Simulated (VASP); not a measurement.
# SiSe4 (P4/mmm) in VASP: relaxation of cell and atoms with PBE

Aim: the relaxation of cell and atoms of SiSe4 with PBE.

Everything below comes from runs of VASP 6.6.1. Logs are shortened: lines on timing, memory, paths and dates and some standing lists are left out, and cuts for length are marked.

## Step 1: The cell of the first run

The structure is tetragonal, space group P4/mmm (No. 123). The conventional cell has a = 6.884 Å, b = 6.884 Å, c = 2.802 Å, α = 90.00°, β = 90.00°, γ = 90.00°. Si (site symmetry 4/mmm) has 2 Si at 2.80 Å within 3.7 Å. Within 3.1 Å of Se (site symmetry m2m) lie 3 Se at 2.31 to 2.80 Å.

The cell was generated, and may not be a known phase.

## Step 2: Relaxation of cell and atoms, PBE

The input, INCAR:

```
PREC = Accurate ; ENCUT = 600
EDIFF = 1E-7 ; ISMEAR = 0
SIGMA = 0.1 ; LREAL = F
LASPH = T ; NELM = 100
ALGO = Normal ; ISIF = 3
LWAVE = F ; LCHARG = F
GGA = PE ; IBRION = 2
NSW = 100 ; EDIFFG = -0.01
```

The input, KPOINTS:

```
Automatic mesh
0
Gamma
  6 6 14
```

The input, POSCAR:

```
SiSe4
1.0
    6.8839641747      0.0000000000      0.0000000000
    0.0000000000      6.8839641747      0.0000000000
    0.0000000000      0.0000000000      2.8022778940
Si Se
1 4
Direct
    0.0000000000      0.0000000000      0.0000000000
    0.8321266744      0.5000000000      0.5000000000
    0.1678733256      0.5000000000      0.5000000000
    0.5000000000      0.8321266744      0.5000000000
    0.5000000000      0.1678733256      0.5000000000
```

Potentials or basis: VASP PAW PBE potentials, release 64 (Si, Se).

Launch:

```sh
$ cat potpaw_PBE.64/Si/POTCAR potpaw_PBE.64/Se/POTCAR > POTCAR
$ mpirun -np 1 vasp_std > vasp.out
```

OUTCAR:

```text
PREC = Accurate
   ENCUT = 600
   EDIFF = 1E-7
   ISMEAR = 0
   LREAL = F
   LASPH = T
   NELM = 100
   ISIF = 3
   GGA = PE
   IBRION = 2
   NSW = 100
   EDIFFG = -0.01

 ion  position               nearest neighbor table
   1  0.000  0.000  0.000-
   2  0.832  0.500  0.500-   3 2.31
   3  0.168  0.500  0.500-   2 2.31
   4  0.500  0.832  0.500-   5 2.31
   5  0.500  0.168  0.500-   4 2.31

  LATTYP: Found a simple tetragonal cell.
 ALAT       =     6.8839641747
 C/A-ratio  =     0.4070732826

  Lattice vectors:

 A1 = (   6.8839641747,   0.0000000000,   0.0000000000)
 A2 = (   0.0000000000,   6.8839641747,   0.0000000000)
 A3 = (   0.0000000000,   0.0000000000,   2.8022778940)

Analysis of symmetry for initial positions (statically):
=====================================================================
 Subroutine PRICEL returns:
 Original cell was already a primitive cell.

 Routine SETGRP: Setting up the symmetry group for a
 simple tetragonal supercell.

 Subroutine GETGRP returns: Found 16 space group operations
 (whereof 16 operations were pure point group operations)
 out of a pool of 16 trial point group operations.

The static configuration has the point symmetry D_4h.

Analysis of symmetry for dynamics (positions and initial velocities):
=====================================================================
 Subroutine PRICEL returns:
 Original cell was already a primitive cell.

 Routine SETGRP: Setting up the symmetry group for a
 simple tetragonal supercell.

 Subroutine GETGRP returns: Found 16 space group operations
 (whereof 16 operations were pure point group operations)
 out of a pool of 16 trial point group operations.

The dynamic configuration has the point symmetry D_4h.

 Subroutine INISYM returns: Found 16 space group operations
 (whereof 16 operations are pure point group operations),
 and found     1 'primitive' translations

----------------------------------------------------------------------------------------

                                     Primitive cell

  volume of cell :     132.7970

  direct lattice vectors                    reciprocal lattice vectors
     6.883964175  0.000000000  0.000000000     0.145265137  0.000000000  0.000000000
     0.000000000  6.883964175  0.000000000     0.000000000  0.145265137  0.000000000
     0.000000000  0.000000000  2.802277894     0.000000000  0.000000000  0.356852546

  length of vectors
     6.883964175  6.883964175  2.802277894     0.145265137  0.145265137  0.356852546

  position of ions in fractional coordinates (direct lattice)
     0.000000000  0.000000000  0.000000000
     0.832126674  0.500000000  0.500000000
     0.167873326  0.500000000  0.500000000
     0.500000000  0.832126674  0.500000000
     0.500000000  0.167873326  0.500000000

  ion indices of the primitive-cell ions
   primitive index   ion index
                 1           1
                 2           2
                 3           3
                 4           4
                 5           5

----------------------------------------------------------------------------------------

 KPOINTS: Automatic mesh

Automatic generation of k-mesh.
 Grid dimensions read from file:
 generate k-points for:    6    6   14

 Generating k-lattice:

  Cartesian coordinates                     Fractional coordinates (reciprocal lattice)
     0.024210856  0.000000000  0.000000000     0.166666667  0.000000000  0.000000000
     0.000000000  0.024210856  0.000000000     0.000000000  0.166666667  0.000000000
     0.000000000  0.000000000  0.025489468     0.000000000  0.000000000  0.071428571

  Length of vectors
     0.024210856  0.024210856  0.025489468

  Shift w.r.t. Gamma in fractional coordinates (k-lattice)
     0.000000000  0.000000000  0.000000000

 Subroutine IBZKPT returns following result:
 ===========================================

 Found     80 irreducible k-points:

 Following reciprocal coordinates:
            Coordinates               Weight
  0.000000  0.000000  0.000000      1.000000
  0.166667  0.000000  0.000000      4.000000
  0.333333  0.000000  0.000000      4.000000
  0.500000  0.000000  0.000000      2.000000
  0.166667  0.166667  0.000000      4.000000
  0.333333  0.166667  0.000000      8.000000
[... 16 lines left out ...]
  0.333333  0.000000  0.142857      8.000000
  0.500000  0.000000  0.142857      4.000000
 [... further k-points ...]
   k-points           NKPTS =     80   k-points in BZ     NKDIM =     80   number of bands    NBANDS=     18
   number of dos      NEDOS =    301   number of ions     NIONS =      5
   total plane-waves  NPLWV =  75264
   dimension x,y,z NGX =    56 NGY =   56 NGZ =   24
   dimension x,y,z NGXF=   112 NGYF=  112 NGZF=   48
   ions per type =               1   4
   NGX,Y,Z   is equivalent  to a cutoff of  13.52, 13.52, 14.24 a.u.
   NGXF,Y,Z  is equivalent  to a cutoff of  27.05, 27.05, 28.48 a.u.
 SYSTEM =  unknown system
   PREC   = accura    normal or accurate (medium, high low for compatibility)
   ISTART =      0    job   : 0-new  1-cont  2-samecut
   ICHARG =      2    charge: 1-file 2-atom 10-const
   ISPIN  =      1    spin polarized calculation?
   LNONCOLLINEAR =      F non collinear calculations
   LSORBIT =      F    spin-orbit coupling
   LASPH  =      T    aspherical Exc in radial PAW
   ENCUT  =  600.0 eV  44.10 Ry    6.64 a.u.  13.75 13.75  5.60*2*pi/ulx,y,z
   NELM   =    100;   NELMIN=  2; NELMDL= -5     # of ELM steps
   EDIFF  = 0.1E-06   stopping-criterion for ELM
   LREAL  =      F    real-space projection
   EDIFFG = -.1E-01   stopping-criterion for IOM
   NSW    =    100    number of steps for IOM
   IBRION =      2    ionic relax: 0-MD 1-quasi-New 2-CG
   NFREE  =      1    steps in history (QN), initial steepest desc. (CG)
   ISIF   =      3    stress and relaxation
   ISYM   =      2    0-nonsym 1-usesym 2-fastsym
   POTIM  = 0.5000    time-step for ionic-motion
   TEBEG  =    0.0;   TEEND  =   0.0 temperature during run
   PSTRESS=    0.0 pullay stress
   NELECT =      28.0000    total number of electrons
   NUPDOWN=      -1.0000    fix difference up-down
   EMIN   =  10.00;   EMAX   =-10.00  energy-range for DOS
   EFERMI =   0.00;   METHOD = LEGACY
   ISMEAR =     0;   SIGMA  =   0.10  broadening in eV -4-tet -1-fermi 0-gaus
   EFERMI_NEDOS =   21; number of points for ismear=-14 and -15
   IALGO  =     38    algorithm
   IMIX   =      4    mixing-type and parameters
     AMIX     =   0.40;   BMIX     =  1.00
     AMIX_MAG =   1.60;   BMIX_MAG =  1.00
  volume/ion in A,a.u.               =      26.56       179.23
  Fermi-wavevector in a.u.,A,eV,Ry     =   0.974387  1.841324 12.917773  0.949430
  Thomas-Fermi vector in A             =   2.104842
   LORBIT       =      0    0 simple, 1 ext, 2 COOP (PROOUT), +10 PAW based schemes
   GGA     = PE    functional components
   LHFCALC =     F    Hartree Fock is set to
   AEXX    =    0.0000 exact exchange contribution
   IVDW    =     0    specifies the selected vdW correction
   LEPSILON=     F    determine dielectric tensor
   LRPA    =     F    only Hartree local field effects (RPA)
 conjugate gradient relaxation of ions
 non-spin polarized calculation
 Gauss-broadening in eV      SIGMA  =   0.10
  energy-cutoff  :      600.00
  volume of cell :      132.80
 maximum number of plane-waves:      4480
 NGX is ok and might be reduce to    56

--------------------------------------- Ionic step        1  -------------------------------------------

 number of electron      28.0000002 magnetization

 Free energy of the ion-electron system (eV)
  ---------------------------------------------------
  ext. energy  EPLUGINS =         0.00000000
  ---------------------------------------------------
  free energy    TOTEN  =       -16.18007523 eV

  energy without entropy =      -16.15979652  energy(sigma->0) =      -16.16993587

------------------------ aborting loop because EDIFF is reached ----------------------------------------

  FORCE on cell =-STRESS in cart. coord.  units (eV):
  Direction    XX          YY          ZZ          XY          YZ          ZX
  --------------------------------------------------------------------------------------
  -------------------------------------------------------------------------------------
  Total        0.8238723      0.8238723     -1.4879820      0.0000000      0.0000000      0.0000000
  in kB        9.9399019      9.9399019    -17.9522905      0.0000000      0.0000000      0.0000000
  external PRESSURE =       0.6425044 kB  Pullay stress =       0.0000000 kB
[... 98 lines left out ...]
  FREE ENERGIE OF THE ION-ELECTRON SYSTEM (eV)
  ---------------------------------------------------
  free  energy   TOTEN  =       -16.2322354818 eV

  energy  without entropy=      -16.2065947079  energy(sigma->0) =      -16.21941509

[... ionic steps 4 to 28 ...]

--------------------------------------- Ionic step       29  -------------------------------------------

 number of electron      28.0000002 magnetization

------------------------ aborting loop because EDIFF is reached ----------------------------------------

  FORCE on cell =-STRESS in cart. coord.  units (eV):
  Direction    XX          YY          ZZ          XY          YZ          ZX
  --------------------------------------------------------------------------------------
  -------------------------------------------------------------------------------------
  Total       -0.0772847     -0.0772847      0.1029611      0.0000000      0.0000000      0.0000000
  in kB       -1.0089135     -1.0089135      1.3441069      0.0000000      0.0000000      0.0000000
  external PRESSURE =      -0.2245734 kB  Pullay stress =       0.0000000 kB
[... 63 lines left out ...]
  energy  without entropy=      -16.3495962957  energy(sigma->0) =      -16.35604818

--------------------------------------- Ionic step       31  -------------------------------------------

 number of electron      28.0000002 magnetization

 Free energy of the ion-electron system (eV)
  ---------------------------------------------------
  ext. energy  EPLUGINS =         0.00000000
  ---------------------------------------------------
  free energy    TOTEN  =       -16.36253967 eV

  energy without entropy =      -16.34966182  energy(sigma->0) =      -16.35610074

 E-fermi :   4.0175     XC(G=0):  -9.4077

 val. band max:        4.0110839243   @ k =   0.1667   0.0000   0.0000
 cond. band min:       4.0190203339   @ k =   0.3333   0.3333   0.0000
 fundamental gap:      0.0079364097
 Fermi energy:         4.0175039656

 k-point     1 :       0.0000    0.0000    0.0000
  band No.  band energies     occupation
      1     -11.9657      2.00000
      2     -10.8904      2.00000
      3      -9.6937      2.00000
      4      -9.6937      2.00000
      5      -4.3750      2.00000
      6      -2.8362      2.00000
[... 10 lines left out ...]
     17       7.9879      0.00000
     18       8.6816      0.00000
[... 466 lines left out ...]
      2     -11.0484      2.00000
      3      -9.3233      2.00000
      4      -9.1359      2.00000
      5      -4.0273      2.00000
      6      -1.3883      2.00000
[... 10 lines left out ...]
     17       4.8176      0.00000
     18       6.1052      0.00000

 [... further k-points ...]

------------------------ aborting loop because EDIFF is reached ----------------------------------------

  FORCE on cell =-STRESS in cart. coord.  units (eV):
  Direction    XX          YY          ZZ          XY          YZ          ZX
  --------------------------------------------------------------------------------------
  -------------------------------------------------------------------------------------
  Total       -0.0370137     -0.0370137      0.0322073      0.0000000      0.0000000      0.0000000
  in kB       -0.4833308     -0.4833308      0.4205674      0.0000000      0.0000000      0.0000000
  external PRESSURE =      -0.1820314 kB  Pullay stress =       0.0000000 kB
[... 20 lines left out ...]
  FREE ENERGIE OF THE ION-ELECTRON SYSTEM (eV)
  ---------------------------------------------------
  free  energy   TOTEN  =       -16.3625396651 eV

  energy  without entropy=      -16.3496618178  energy(sigma->0) =      -16.35610074

 reached required accuracy - stopping structural energy minimisation
```

Wall time 22 min (1 thread of Intel Xeon 6975P-C (Granite Rapids), shared host); peak memory 0.45 GiB.

What came out:

| Quantity | Value |
| --- | --- |
| Free energy | -16.3625 eV |
| Relaxed volume | 24.54 Å³/atom |
| Relaxed cell | a = 6.794 Å, b = 6.794 Å, c = 2.658 Å, α = 90.00°, β = 90.00°, γ = 90.00° |
| Space group after relaxing (to 0.1 Å) | P4/mmm (No. 123) |
| Energy gained by relaxing | 36.5 meV/atom |
| Ionic steps | 31 |
| Pressure after relaxing | 0.0 GPa |
| Largest force after relaxing | 0.006 eV/Å |
| Band gap on the k mesh | zero (bands 14 and 15 overlap by 2.40 eV) |

Forces in eV/Å, atoms in the order of the input:
```
Si   0.000  0.000  0.000
Se  -0.006  0.000  0.000
Se   0.006  0.000  0.000
Se   0.000 -0.006  0.000
Se   0.000  0.006  0.000
```

Stress tensor (GPa, compression positive):
```
-0.05  0.00  0.00
 0.00 -0.05  0.00
 0.00  0.00  0.04
```

Step by step:
```csv
step,energy change (eV),largest force (eV/Å),pressure (GPa),volume (Å³)
1,0.0000,0.4881,0.06,132.80
2,-0.0405,0.1176,-0.84,132.98
3,-0.0522,0.1333,-1.16,133.04
4,-0.0928,0.1482,-1.68,133.14
5,-0.1224,0.2604,-2.09,133.25
6,-0.1300,0.1169,-2.02,133.23
7,-0.1540,0.1911,-0.77,129.47
8,-0.1544,0.1840,-0.93,129.91
9,-0.1664,0.0680,-0.41,128.53
10,-0.1692,0.0268,-0.02,127.56
11,-0.1692,0.0316,0.00,127.51
12,-0.1694,0.0340,-0.02,127.47
13,-0.1701,0.0418,-0.08,127.36
14,-0.1710,0.0564,-0.21,127.13
15,-0.1710,0.0824,-0.47,126.66
16,-0.1714,0.0683,-0.32,126.93
17,-0.1715,0.0687,-0.32,126.90
18,-0.1718,0.0697,-0.32,126.80
19,-0.1723,0.0722,-0.32,126.61
20,-0.1732,0.0763,-0.32,126.24
21,-0.1745,0.0840,-0.32,125.49
22,-0.1742,0.1053,-0.27,123.98
23,-0.1749,0.0914,-0.31,124.80
24,-0.1766,0.0856,-0.21,124.27
25,-0.1799,0.0776,0.14,122.71
26,-0.1747,0.0371,1.05,119.62
27,-0.1803,0.0738,0.30,122.12
28,-0.1814,0.0514,0.20,122.29
29,-0.1824,0.0014,-0.02,122.73
30,-0.1824,0.0064,0.01,122.66
31,-0.1825,0.0062,-0.02,122.70
```

Final structure:
```cif
data_structure
_symmetry_space_group_name_H-M 'P 1'
_symmetry_Int_Tables_number 1
_cell_length_a 6.7937
_cell_length_b 6.7937
_cell_length_c 2.6584
_cell_angle_alpha 90.000
_cell_angle_beta 90.000
_cell_angle_gamma 90.000
_cell_volume 122.70
loop_
_atom_site_label
_atom_site_type_symbol
_atom_site_fract_x
_atom_site_fract_y
_atom_site_fract_z
_atom_site_occupancy
Si1 Si 0.00000 0.00000 0.00000 1
Se1 Se 0.81066 0.50000 0.50000 1
Se2 Se 0.18934 0.50000 0.50000 1
Se3 Se 0.50000 0.81066 0.50000 1
Se4 Se 0.50000 0.18934 0.50000 1
```

Levels at points of the mesh, in eV from the Fermi level:
```
           k point  band 10  band 11  band 12  band 13  band 14  band 15  band 16  band 17  band 18
(0.00, 0.00, 0.00)    -3.33    -0.68    -0.68     0.06     1.15     1.15     3.19     3.97     4.66
(0.50, 0.00, 0.00)    -2.80    -1.34    -1.02     0.21     0.32     0.49     3.43     3.59     4.74
(0.50, 0.50, 0.00)    -2.49    -2.39    -2.39    -0.06    -0.06     2.53     3.59     3.59     4.21
(0.00, 0.00, 0.50)    -3.83    -2.77    -1.82    -1.58    -1.58    -1.02     1.85     1.85     2.16
(0.50, 0.00, 0.50)    -3.41    -3.22    -2.96    -2.52    -0.38    -0.30     1.16     1.63     2.32
(0.50, 0.50, 0.50)    -3.68    -3.23    -3.23    -1.78     0.04     0.07     0.58     0.58     2.35
```
